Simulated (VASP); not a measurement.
# Mg5Te3 (P6/mmm) in VASP: single point with PBE

Aim: the single point of Mg5Te3 with PBE.

Program: VASP 6.6.1. These are calculated values, not measurements. Logs are shortened: lines on timing, memory, paths and dates and some standing lists are left out, and cuts for length are marked.

## Step 1: The cell of the first run

It takes space group P6/mmm (No. 191, hexagonal). Conventional cell: a = 6.511 Å, b = 6.511 Å, c = 6.141 Å, α = 90.00°, β = 90.00°, γ = 120.00°. Within 4.0 Å of Mg (site symmetry 6/mmm) lie 2 Mg at 3.07 Å and 6 Te at 3.26 Å. Mg (site symmetry mmm) has 2 Te at 3.07 Å and 6 Mg at 3.26 Å within 4.0 Å. Within 4.0 Å of Mg (site symmetry 6/mmm) lie 8 Mg at 3.07 to 3.26 Å. Te (site symmetry mmm) has 4 Mg at 3.07 to 3.26 Å and 4 Te at 3.26 Å within 4.0 Å.

The cell was generated, and may not be a known phase.

## Step 2: Single point, PBE

The input, INCAR:

```
SYSTEM = Mg5Te3
  PREC = Accurate
  ENCUT = 600
  EDIFF = 1E-6
  ISMEAR = 0
  SIGMA = 0.2
  LREAL = .False.
  LASPH = .True.
  NELM = 120
  ALGO = Normal
  ISIF = 2
  LWAVE = .False.
  LCHARG = .False.
  GGA = PE
  NBANDS = 24
  GGA_COMPAT = .False.
```

The input, KPOINTS:

```
regular mesh
0
Gamma
  3 3 3
  0 0 0
```

The input, POSCAR:

```
Mg5Te3
1.0
    6.5114279786      0.0000000000      0.0000000000
   -3.2557139893      5.6390620444      0.0000000000
    0.0000000000      0.0000000000      6.1406680028
Mg Te
5 3
Direct
    0.0000000000      0.0000000000      0.5000000000
    0.5000000000      0.0000000000      0.0000000000
    0.0000000000      0.5000000000      0.0000000000
    0.5000000000      0.5000000000      0.0000000000
    0.0000000000      0.0000000000      0.0000000000
    0.5000000000      0.0000000000      0.5000000000
    0.0000000000      0.5000000000      0.5000000000
    0.5000000000      0.5000000000      0.5000000000
```

Potentials or basis: VASP PAW PBE potentials, release 64 (Mg, Te).

Started as:

```sh
$ cat potpaw_PBE.64/Mg/POTCAR potpaw_PBE.64/Te/POTCAR > POTCAR
$ mpirun -np 1 vasp_std > vasp.out
```

OUTCAR:

```text
SYSTEM = Mg5Te3
   PREC = Accurate
   ENCUT = 600
   EDIFF = 1E-6
   ISMEAR = 0
   LREAL = .False.
   LASPH = .True.
   NELM = 120
   ISIF = 2
   GGA = PE

 ion  position               nearest neighbor table
   1  0.000  0.000  0.500-   5 3.07   5 3.07   6 3.26   6 3.26   7 3.26   7 3.26   8 3.26   8 3.26

   2  0.500  0.000  0.000-   6 3.07   6 3.07   5 3.26   5 3.26   3 3.26   4 3.26   4 3.26   3 3.26

   3  0.000  0.500  0.000-   7 3.07   7 3.07   4 3.26   4 3.26   5 3.26   5 3.26   2 3.26   2 3.26

   4  0.500  0.500  0.000-   8 3.07   8 3.07   3 3.26   3 3.26   5 3.26   2 3.26   2 3.26   5 3.26

   5  0.000  0.000  0.000-   1 3.07   1 3.07   2 3.26   2 3.26   3 3.26   3 3.26   4 3.26   4 3.26

   6  0.500  0.000  0.500-   2 3.07   2 3.07   1 3.26   1 3.26   7 3.26   8 3.26   8 3.26   7 3.26

   7  0.000  0.500  0.500-   3 3.07   3 3.07   8 3.26   8 3.26   6 3.26   1 3.26   1 3.26   6 3.26

   8  0.500  0.500  0.500-   4 3.07   4 3.07   7 3.26   7 3.26   6 3.26   6 3.26   1 3.26   1 3.26

  LATTYP: Found a hexagonal cell.
 ALAT       =     6.5114279786
 C/A-ratio  =     0.9430601126

  Lattice vectors:

 A1 = (   6.5114279786,   0.0000000000,   0.0000000000)
 A2 = (  -3.2557139893,   5.6390620444,   0.0000000000)
 A3 = (   0.0000000000,   0.0000000000,   6.1406680028)

Analysis of symmetry for initial positions (statically):
=====================================================================
 Subroutine PRICEL returns:
 Original cell was already a primitive cell.

 Routine SETGRP: Setting up the symmetry group for a
 hexagonal supercell.

 Subroutine GETGRP returns: Found 24 space group operations
 (whereof 24 operations were pure point group operations)
 out of a pool of 24 trial point group operations.

The static configuration has the point symmetry D_6h.

Analysis of symmetry for dynamics (positions and initial velocities):
=====================================================================
 Subroutine PRICEL returns:
 Original cell was already a primitive cell.

 Routine SETGRP: Setting up the symmetry group for a
 hexagonal supercell.

 Subroutine GETGRP returns: Found 24 space group operations
 (whereof 24 operations were pure point group operations)
 out of a pool of 24 trial point group operations.

The dynamic configuration has the point symmetry D_6h.

 Subroutine INISYM returns: Found 24 space group operations
 (whereof 24 operations are pure point group operations),
 and found     1 'primitive' translations

----------------------------------------------------------------------------------------

                                     Primitive cell

  volume of cell :     225.4752

  direct lattice vectors                    reciprocal lattice vectors
     6.511427979  0.000000000  0.000000000     0.153576144  0.088667228  0.000000000
    -3.255713989  5.639062044  0.000000000     0.000000000  0.177334456  0.000000000
     0.000000000  0.000000000  6.140668003     0.000000000  0.000000000  0.162848732

  length of vectors
     6.511427979  6.511427979  6.140668003     0.177334456  0.177334456  0.162848732

  position of ions in fractional coordinates (direct lattice)
     0.000000000  0.000000000  0.500000000
     0.500000000  0.000000000  0.000000000
     1.000000000  0.500000000  0.000000000
     0.500000000  0.500000000  0.000000000
     0.000000000  0.000000000  0.000000000
     0.500000000  0.000000000  0.500000000
     1.000000000  0.500000000  0.500000000
     0.500000000  0.500000000  0.500000000

  ion indices of the primitive-cell ions
   primitive index   ion index
                 1           1
                 2           2
                 3           3
                 4           4
                 5           5
                 6           6
                 7           7
                 8           8

----------------------------------------------------------------------------------------

 KPOINTS: regular mesh

Automatic generation of k-mesh.
 Grid dimensions read from file:
 generate k-points for:    3    3    3

 Generating k-lattice:

  Cartesian coordinates                     Fractional coordinates (reciprocal lattice)
     0.051192048  0.029555743  0.000000000     0.333333333 -0.000000000  0.000000000
     0.000000000  0.059111485  0.000000000     0.000000000  0.333333333  0.000000000
     0.000000000  0.000000000  0.054282911     0.000000000  0.000000000  0.333333333

  Length of vectors
     0.059111485  0.059111485  0.054282911

  Shift w.r.t. Gamma in fractional coordinates (k-lattice)
     0.000000000  0.000000000  0.000000000

 Subroutine IBZKPT returns following result:
 ===========================================

 Found      6 irreducible k-points:

 Following reciprocal coordinates:
            Coordinates               Weight
  0.000000  0.000000  0.000000      1.000000
  0.333333  0.000000  0.000000      6.000000
  0.333333  0.333333  0.000000      2.000000
  0.000000  0.000000  0.333333      2.000000
  0.333333  0.000000  0.333333     12.000000
  0.333333  0.333333  0.333333      4.000000
   k-points           NKPTS =      6   k-points in BZ     NKDIM =      6   number of bands    NBANDS=     24
   number of dos      NEDOS =    301   number of ions     NIONS =      8
   total plane-waves  NPLWV = 145800
   dimension x,y,z NGX =    54 NGY =   54 NGZ =   50
   dimension x,y,z NGXF=   108 NGYF=  108 NGZF=  100
   ions per type =               5   3
   NGX,Y,Z   is equivalent  to a cutoff of  13.79, 13.79, 13.54 a.u.
   NGXF,Y,Z  is equivalent  to a cutoff of  27.57, 27.57, 27.07 a.u.
 SYSTEM =  Mg5Te3
   PREC   = accura    normal or accurate (medium, high low for compatibility)
   ISTART =      0    job   : 0-new  1-cont  2-samecut
   ICHARG =      2    charge: 1-file 2-atom 10-const
   ISPIN  =      1    spin polarized calculation?
   LNONCOLLINEAR =      F non collinear calculations
   LSORBIT =      F    spin-orbit coupling
   LASPH  =      T    aspherical Exc in radial PAW
   ENCUT  =  600.0 eV  44.10 Ry    6.64 a.u.  13.00 13.00 12.26*2*pi/ulx,y,z
   NELM   =    120;   NELMIN=  2; NELMDL= -5     # of ELM steps
   EDIFF  = 0.1E-05   stopping-criterion for ELM
   LREAL  =      F    real-space projection
   EDIFFG = 0.1E-04   stopping-criterion for IOM
   NSW    =      0    number of steps for IOM
   IBRION =     -1    ionic relax: 0-MD 1-quasi-New 2-CG
   NFREE  =      0    steps in history (QN), initial steepest desc. (CG)
   ISIF   =      2    stress and relaxation
   ISYM   =      2    0-nonsym 1-usesym 2-fastsym
   POTIM  = 0.5000    time-step for ionic-motion
   TEBEG  =    0.0;   TEEND  =   0.0 temperature during run
   PSTRESS=    0.0 pullay stress
   NELECT =      28.0000    total number of electrons
   NUPDOWN=      -1.0000    fix difference up-down
   EMIN   =  10.00;   EMAX   =-10.00  energy-range for DOS
   EFERMI =   0.00;   METHOD = LEGACY
   ISMEAR =     0;   SIGMA  =   0.20  broadening in eV -4-tet -1-fermi 0-gaus
   EFERMI_NEDOS =   21; number of points for ismear=-14 and -15
   IALGO  =     38    algorithm
   IMIX   =      4    mixing-type and parameters
     AMIX     =   0.40;   BMIX     =  1.00
     AMIX_MAG =   1.60;   BMIX_MAG =  1.00
  volume/ion in A,a.u.               =      28.18       190.20
  Fermi-wavevector in a.u.,A,eV,Ry     =   0.816760  1.543453  9.076410  0.667097
  Thomas-Fermi vector in A             =   1.927086
   LORBIT       =      0    0 simple, 1 ext, 2 COOP (PROOUT), +10 PAW based schemes
   GGA     = PE    functional components
   LHFCALC =     F    Hartree Fock is set to
   AEXX    =    0.0000 exact exchange contribution
   IVDW    =     0    specifies the selected vdW correction
   LEPSILON=     F    determine dielectric tensor
   LRPA    =     F    only Hartree local field effects (RPA)
 non-spin polarized calculation
 Gauss-broadening in eV      SIGMA  =   0.20
  energy-cutoff  :      600.00
  volume of cell :      225.48
 maximum number of plane-waves:      7563
 NGX is ok and might be reduce to    54

 number of electron      28.0000001 magnetization

 Free energy of the ion-electron system (eV)
  ---------------------------------------------------
  ext. energy  EPLUGINS =         0.00000000
  ---------------------------------------------------
  free energy    TOTEN  =       -16.57284213 eV

  energy without entropy =      -16.48149693  energy(sigma->0) =      -16.52716953

 E-fermi :   3.9262     XC(G=0):  -8.6449

 val. band max:        3.7025269105   @ k =   0.0000   0.0000   0.3333
 cond. band min:       3.9266731614   @ k =   0.3333   0.0000   0.3333
 fundamental gap:      0.2241462509
 Fermi energy:         3.9261863878

 k-point     1 :       0.0000    0.0000    0.0000
  band No.  band energies     occupation
      1      -8.5775      2.00000
      2      -6.1897      2.00000
      3      -6.1897      2.00000
      4      -1.5158      2.00000
      5      -0.4126      2.00000
      6      -0.3932      2.00000
[... 16 lines left out ...]
     23       6.8091      0.00000
     24       6.8091      0.00000

 k-point     2 :       0.3333    0.0000    0.0000
  band No.  band energies     occupation
      1      -8.2186      2.00000
      2      -6.9696      2.00000
      3      -6.2603      2.00000
      4      -1.1675      2.00000
      5      -0.0696      2.00000
      6       0.0281      2.00000
[... 16 lines left out ...]
     23       7.7582      0.00000
     24       8.2620      0.00000

 k-point     3 :       0.3333    0.3333    0.0000
  band No.  band energies     occupation
      1      -7.6552      2.00000
      2      -7.6552      2.00000
      3      -6.3685      2.00000
      4      -0.7374      2.00000
      5       0.5475      2.00000
      6       0.5475      2.00000
[... 16 lines left out ...]
     23       8.2880      0.00000
     24       8.2880      0.00000

 k-point     4 :       0.0000    0.0000    0.3333
  band No.  band energies     occupation
      1      -8.5512      2.00000
      2      -6.1717      2.00000
      3      -6.1717      2.00000
      4      -1.7301      2.00000
      5      -1.4710      2.00000
      6      -0.3158      2.00000
[... 16 lines left out ...]
     23       8.5882      0.00000
     24       8.6052      0.00000

 k-point     5 :       0.3333    0.0000    0.3333
  band No.  band energies     occupation
      1      -8.1937      2.00000
      2      -6.9477      2.00000
      3      -6.2413      2.00000
      4      -1.2726      2.00000
      5      -0.9749      2.00000
      6       0.0797      2.00000
[... 16 lines left out ...]
     23       7.8445      0.00000
     24       8.3321      0.00000

 k-point     6 :       0.3333    0.3333    0.3333
  band No.  band energies     occupation
      1      -7.6323      2.00000
      2      -7.6323      2.00000
      3      -6.3460      2.00000
      4      -0.5027      2.00000
      5      -0.4384      2.00000
      6      -0.4384      2.00000
[... 16 lines left out ...]
     23       7.6809      0.00000
     24       8.8793      0.00000

------------------------ aborting loop because EDIFF is reached ----------------------------------------

  FORCE on cell =-STRESS in cart. coord.  units (eV):
  Direction    XX          YY          ZZ          XY          YZ          ZX
  --------------------------------------------------------------------------------------
  -------------------------------------------------------------------------------------
  Total        0.3513867      0.3513867      0.7223220      0.0000000     -0.0000000      0.0000000
  in kB        2.4968771      2.4968771      5.1326621      0.0000000     -0.0000000      0.0000000
  external PRESSURE =       3.3754721 kB  Pullay stress =       0.0000000 kB

 VOLUME and BASIS-vectors are now :
 -----------------------------------------------------------------------------
  energy-cutoff  :      600.00
  volume of cell :      225.48
      direct lattice vectors                 reciprocal lattice vectors
     6.511427979  0.000000000  0.000000000     0.153576144  0.088667228  0.000000000
    -3.255713989  5.639062044  0.000000000     0.000000000  0.177334456  0.000000000
     0.000000000  0.000000000  6.140668003     0.000000000  0.000000000  0.162848732

 POSITION                                       TOTAL-FORCE (eV/Angst)
 -----------------------------------------------------------------------------------
      0.00000      0.00000      3.07033         0.000000      0.000000      0.000000
      3.25571      0.00000      0.00000         0.000000      0.000000      0.000000
     -1.62786      2.81953      0.00000        -0.000000      0.000000      0.000000
      1.62786      2.81953      0.00000         0.000000      0.000000      0.000000
      0.00000      0.00000      0.00000         0.000000      0.000000      0.000000
      3.25571      0.00000      3.07033        -0.000000      0.000000      0.000000
     -1.62786      2.81953      3.07033        -0.000000      0.000000      0.000000
      1.62786      2.81953      3.07033         0.000000      0.000000      0.000000
 -----------------------------------------------------------------------------------
    total drift:                                0.000000      0.000000      0.000000

  FREE ENERGIE OF THE ION-ELECTRON SYSTEM (eV)
  ---------------------------------------------------
  free  energy   TOTEN  =       -16.5728421253 eV

  energy  without entropy=      -16.4814969263  energy(sigma->0) =      -16.52716953
```

It took 42 s on 1 thread of Intel Xeon (Emerald Rapids), shared host; peak memory 0.36 GiB.

What came out:

```yaml
Free_energy: -16.5728 eV
Pressure: 0.3 GPa
Band_gap_on_the_k_mesh: zero (bands 14 and 15 overlap by 0.63 eV)
```

Caveat: the k points lie up to 0.37 Å⁻¹ apart, too coarse for converged energies and pressures of a metal; semilocal functionals underestimate gaps, and a narrow one can read as zero; spin-orbit coupling is left out, which moves the levels of the heavy elements.

The gap in the log of VASP goes by the Fermi energy; the results here count the filled bands.